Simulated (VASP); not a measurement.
A run of VASP 6.6.1:

File INCAR:

```
  PREC = Accurate
  ENCUT = 500
  EDIFF = 1E-6
  ISMEAR = -1
  SIGMA = 0.05
  LREAL = F
  LASPH = T
  NELM = 120
  ALGO = Normal
  ISIF = 2
  LWAVE = F
  LCHARG = F
  GGA = PS
  IVDW = 13
  NBANDS = 16
  GGA_COMPAT = F
```

File KPOINTS:

```
Automatic mesh
0
Gamma
  8 8 8
```

The input POSCAR:

```
InP
1.0
    0.0000000000      2.9220479890      2.9220479890
    2.9220479890      0.0000000000      2.9220479890
    2.9220479890      2.9220479890      0.0000000000
In P
1 1
Direct
    0.0000000000      0.0000000000      0.0000000000
    0.7500000000      0.7500000000      0.7500000000
```

Potentials or basis: VASP PAW PBE potentials, release 64 (In_d, P).

The run is started by

```sh
$ cat potpaw_PBE.64/In_d/POTCAR potpaw_PBE.64/P/POTCAR > POTCAR
$ mpirun -np 1 vasp_std > vasp.out
```

Hardware: 1 thread of Intel(R) Xeon(R) Platinum 8259CL CPU @ 2.50GHz (Skylake/Cascade Lake), on a shared host.

Task: Estimate the wall time of this run.

Result: Wall time 19 s on 1 thread of Intel(R) Xeon(R) Platinum 8259CL CPU @ 2.50GHz (Skylake/Cascade Lake), on a shared host, peak memory 0.17 GiB. Counts: scf iterations 12, k points 29.
